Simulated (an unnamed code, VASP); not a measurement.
# One calculation of AlN, two programs

The input POSCAR:

```
AlN
1.0
   -0.1035408465      2.1988819257      2.1988819257
    2.1988819257     -0.1035408465      2.1988819257
    2.1988819257      2.1988819257     -0.1035408465
Al N
1 1
Direct
   -0.0025356267     -0.0025356267     -0.0025356267
    0.2525356267      0.2525356267      0.2525356267
```

INCAR.step1

```
PREC     = Accurate       # precision mode
ENCUT    = 520            # plane-wave cutoff, eV
EDIFF    = 1E-5           # SCF threshold, eV
ISMEAR   = 0              # smearing method
SIGMA    = 0.01           # smearing width, eV
LREAL    = F              # projectors in reciprocal space
LASPH    = T              # aspherical terms in the spheres
NELM     = 100            # most SCF steps
ALGO     = Normal         # electronic algorithm
ISIF     = 2              # what is computed and relaxed
LWAVE    = T              # write WAVECAR
LCHARG   = F              # write CHGCAR
GGA      = PE             # functional
NBANDS   = 11             # bands
```

The input INCAR.step2:

```
PREC     = Accurate       # precision mode
ENCUT    = 520            # plane-wave cutoff, eV
EDIFF    = 1E-6           # SCF threshold, eV
ISMEAR   = 0              # smearing method
SIGMA    = 0.01           # smearing width, eV
LREAL    = F              # projectors in reciprocal space
LASPH    = T              # aspherical terms in the spheres
NELM     = 100            # most SCF steps
ALGO     = Normal         # electronic algorithm
ISIF     = 2              # what is computed and relaxed
LWAVE    = F              # write WAVECAR
LCHARG   = F              # write CHGCAR
GGA      = PE             # functional
LHFCALC  = T              # exact exchange
HFSCREEN = 0.2079         # screening, 1/A
PRECFOCK = Normal       
ISTART   = 1            
NBANDS   = 11             # bands
```

File KPOINTS:

```
regular mesh
0
Gamma
  8 8 8
```

Input for the unnamed code:

```yaml
crystal:
  lattice:
    - [-0.1035408465, 2.1988819257, 2.1988819257]
    - [2.1988819257, -0.1035408465, 2.1988819257]
    - [2.1988819257, 2.1988819257, -0.1035408465]
  atoms:
    - { symbol: Al, position: [-0.0025356267, -0.0025356267, -0.0025356267] }
    - { symbol: "N", position: [0.2525356267, 0.2525356267, 0.2525356267] }
kpoints:
  mp_grid: { grid: [8, 8, 8] }
  band_path:
    path:
      - [0.0, 0.0, 0.0]
      - [-0.5, -0.5, 0.0]
      - [-0.375, -0.375, 0.25]
      - [-0.375, 0.0, 0.375]
      - [0.0, 0.0, 0.5]
      - [-0.5, -0.25, 0.25]
    npoints: 1
hamiltonian:
  xc: hse06
scf:
  occupations: { method: fixed }
  n_extra_bands: 4
output:
  forces: true
  stress: true
  eigenvalues: true
```

Change from the starting cell: epitaxial_111 strain +5.4%.

Alike in both runs: task single point; functional HSE06; k mesh 8 × 8 × 8; no spin polarisation.

|  | VASP | unnamed code |
| --- | --- | --- |
| version | VASP 6.6.1 | unnamed code |
| potentials or method | VASP PAW PBE potentials, release 64 (Al, N) | plane waves, PAW |
| plane-wave cutoff (eV) | 520 | 420 |
| occupations | gaussian, width 0.01 eV | fixed |
| valence electrons in the cell | 8 | 8 |

|  | VASP | unnamed code | unnamed code less VASP |
| --- | --- | --- | --- |
| gap on the k mesh at the Fermi level (eV) | 4.10 | 4.10 | +0.001 |
| pressure (GPa) | -16.0 | -15.8 | +0.18 |
| traceless stress, the component that is largest in VASP (GPa) | 7.59 | 7.53 | -0.051 |

The unnamed code's warnings: stress exchange threshold loose, stress scf threshold loose.
